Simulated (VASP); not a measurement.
A run of VASP 6.6.1 is set up as follows.

File INCAR:

```
SYSTEM = Gd
  PREC = Accurate
  ENCUT = 600
  EDIFF = 1E-6
  ISMEAR = -1
  SIGMA = 0.05
  LREAL = .False.
  LASPH = .True.
  NELM = 200
  ALGO = Normal
  ISIF = 2
  LWAVE = .False.
  LCHARG = .False.
  ISPIN = 2
  MAGMOM = 7
  LORBIT = 11
  LMAXMIX = 6
  GGA = PE
  NBANDS = 19
  GGA_COMPAT = .False.
```

Contents of KPOINTS:

```
regular mesh
0
Gamma
  10 10 10
  0 0 0
```

POSCAR

```
Gd
1.0
    3.3241423010      0.0000000000      0.0000000000
    0.0000000000      3.3241423010      0.0000000000
    0.0000000000      0.0000000000      3.3241423010
Gd
1
Direct
    0.0000000000      0.0000000000      0.0000000000
```

Potentials or basis: VASP PAW PBE potentials, release 64 (Gd).

Command:

```sh
$ cat potpaw_PBE.64/Gd/POTCAR > POTCAR
$ mpirun -np 1 vasp_std > vasp.out
```

Problem. Predict the net moment.

Solution. 7.88 μB per cell.

Problem. Predict the site moments.

Solution. Gd +7.13 μB.

Problem. Predict the pressure.

Solution. -1.4 GPa.

 The state reached can hang on the start; a lower one may exist.

Run time: a run of the PBE single point behind this took 90 s (wall time) on one MPI rank of Intel Xeon 6975P-C (Granite Rapids). The host was shared with other jobs.
